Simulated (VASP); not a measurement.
Wanted: the native input for a VASP 6.6.1 run.

```
Task                   : single point
Functional             : r2SCAN
Dispersion             : D3(BJ)
Potentials or basis    : VASP PAW PBE potentials, release 64 (N, H, C)
Cutoff                 : 520 eV
k mesh                 : 1 × 1 × 1
Occupations            : fermi-dirac, width 0.02 eV
Spin                   : no spin polarisation
Dipole correction      : no
Further INCAR settings : LREAL = Auto; ALGO = Normal; EDIFF = 1e-06; NBANDS = 66
```

The system is H27C12N.

```
N H C
1.0
     8.83784    0.00000    0.00000
     0.00000    8.83784    0.00000
     0.00000    0.00000    8.83784
N H C
1 27 12
Direct
  0.33245 0.04151 0.28028
  0.41792 0.99033 0.22123
  0.24236 0.06884 0.22890
  0.35824 0.14091 0.33797
  0.97739 0.14264 0.78894
  0.14679 0.06538 0.87291
  0.11701 0.12818 0.53392
  0.28531 0.07761 0.63305
  0.74771 0.79200 0.17427
  0.70245 0.86745 0.34813
  0.49362 0.63588 0.19923
  0.47007 0.73757 0.37656
  0.08306 0.63874 0.71834
  0.06374 0.46849 0.61224
  0.16927 0.77399 0.48438
  0.14668 0.60974 0.36105
  0.51275 0.57897 0.72403
  0.47038 0.40301 0.77168
  0.74103 0.50525 0.56069
  0.71131 0.30552 0.61738
  0.88587 0.30489 0.09406
  0.98383 0.29030 0.27620
  0.84241 0.04139 0.08871
  0.91960 0.99698 0.26772
  0.60348 0.88842 0.93006
  0.59853 0.05221 0.78727
  0.78725 0.73887 0.76550
  0.78808 0.88922 0.62587
  0.09265 0.11605 0.77503
  0.16022 0.10222 0.64170
  0.65736 0.79617 0.26036
  0.53162 0.71528 0.27584
  0.10644 0.57740 0.60622
  0.13463 0.65593 0.47520
  0.54048 0.46887 0.69497
  0.66323 0.42412 0.61392
  0.91780 0.24143 0.18916
  0.90271 0.09106 0.18399
  0.64656 0.94546 0.81658
  0.75103 0.86314 0.73687
```

The input as run:

POSCAR

```
H27C12N
1.0
    8.8378360000      0.0000000000      0.0000000000
    0.0000000000      8.8378360000      0.0000000000
    0.0000000000      0.0000000000      8.8378360000
N H C
1 27 12
Direct
    0.3324456349      0.0415146875      0.2802835445
    0.4179190472     -0.0096743139      0.2212306270
    0.2423557079      0.0688403813      0.2289021883
    0.3582438054      0.1409055339      0.3379673486
   -0.0226073442      0.1426367269      0.7889374729
    0.1467893272      0.0653779952      0.8729059919
    0.1170082812      0.1281761734      0.5339202945
    0.2853073988      0.0776094963      0.6330508962
    0.7477056601      0.7920038344      0.1742734307
    0.7024457118      0.8674521682      0.3481282070
    0.4936163106      0.6358796429      0.1992342922
    0.4700698225      0.7375674317      0.3765627694
    0.0830633200      0.6387423347      0.7183432686
    0.0637373221      0.4684857243      0.6122426350
    0.1692722065      0.7739903750      0.4843832812
    0.1466761773      0.6097420228      0.3610499222
    0.5127499537      0.5789652580      0.7240347071
    0.4703753272      0.4030058942      0.7716821177
    0.7410298177      0.5052481173      0.5606915539
    0.7113053467      0.3055159657      0.6173796391
    0.8858729671      0.3048936414      0.0940614875
    0.9838268101      0.2902973081      0.2761988342
    0.8424121018      0.0413902227      0.0887094986
    0.9196029435     -0.0030211015      0.2677239089
    0.6034848350      0.8884188392      0.9300579916
    0.5985288706      1.0522145919      0.7872741698
    0.7872515399      0.7388686552      0.7655041347
    0.7880775339      0.8892222033      0.6258658794
    0.0926471141      0.1160465073      0.7750313538
    0.1602202168      0.1022195931      0.6416955463
    0.6573554884      0.7961677497      0.2603578523
    0.5316233521      0.7152769072      0.2758367546
    0.1064400833      0.5774037898      0.6062230618
    0.1346257161      0.6559298000      0.4751955117
    0.5404829870      0.4688704339      0.6949665054
    0.6632279667      0.4241196601      0.6139172530
    0.9178038606      0.2414278790      0.1891639537
    0.9027096678      0.0910630159      0.1839930046
    0.6465609907      0.9454576890      0.8165799863
    0.7510322663      0.8631411581      0.7368659025
```

INCAR.step1

```
SYSTEM = H27C12N
PREC = Accurate
ENCUT = 520
ISMEAR = -1
SIGMA = 0.02
LREAL = Auto
LASPH = .True.
NELM = 60
NBANDS = 66
GGA = PE
ALGO = Normal
EDIFF = 1E-4
LWAVE = .True.
LCHARG = .False.
```

INCAR.step2

```
SYSTEM = H27C12N
PREC = Accurate
ENCUT = 520
EDIFF = 1E-6
ISMEAR = -1
SIGMA = 0.02
LREAL = Auto
LASPH = .True.
NELM = 60
ALGO = Normal
ISIF = 2
LWAVE = .False.
LCHARG = .True.
METAGGA = R2SCAN
LMIXTAU = .True.
IVDW = 12
VDW_S6 = 1.0
VDW_S8 = 0.78981345
VDW_A1 = 0.49484001
VDW_A2 = 5.73083694
LELF = .True.
LVHAR = .True.
NBANDS = 66
ISTART = 1
```

KPOINTS

```
Automatic mesh
0
Gamma
  1 1 1
  0 0 0
```

Potentials or basis: VASP PAW PBE potentials, release 64 (N, H, C).

Run with:

```console
$ cat potpaw_PBE.64/N/POTCAR potpaw_PBE.64/H/POTCAR potpaw_PBE.64/C/POTCAR > POTCAR
$ cp INCAR.step1 INCAR
$ mpirun -np 1 vasp_gam > vasp.out
$ cp INCAR.step2 INCAR
$ mpirun -np 1 vasp_gam > vasp.out
```

Results of the run:

```json
{"Pressure": "-0.9 GPa", "Largest force": "4.039 eV/Å", "Band gap on the k mesh": "4.60 eV", "Dispersion energy per atom": "-0.014 eV"}
```

Caveat: the k points lie up to 0.71 Å⁻¹ apart; the atoms stand as in a frame of molecular dynamics; the PAW data sets were made with another functional, which shifts forces and pressure a little.

Run time: 4.7 min on 1 thread of Intel(R) Xeon(R) Platinum 8559C (Emerald Rapids), on a shared host, peak memory 0.78 GiB.
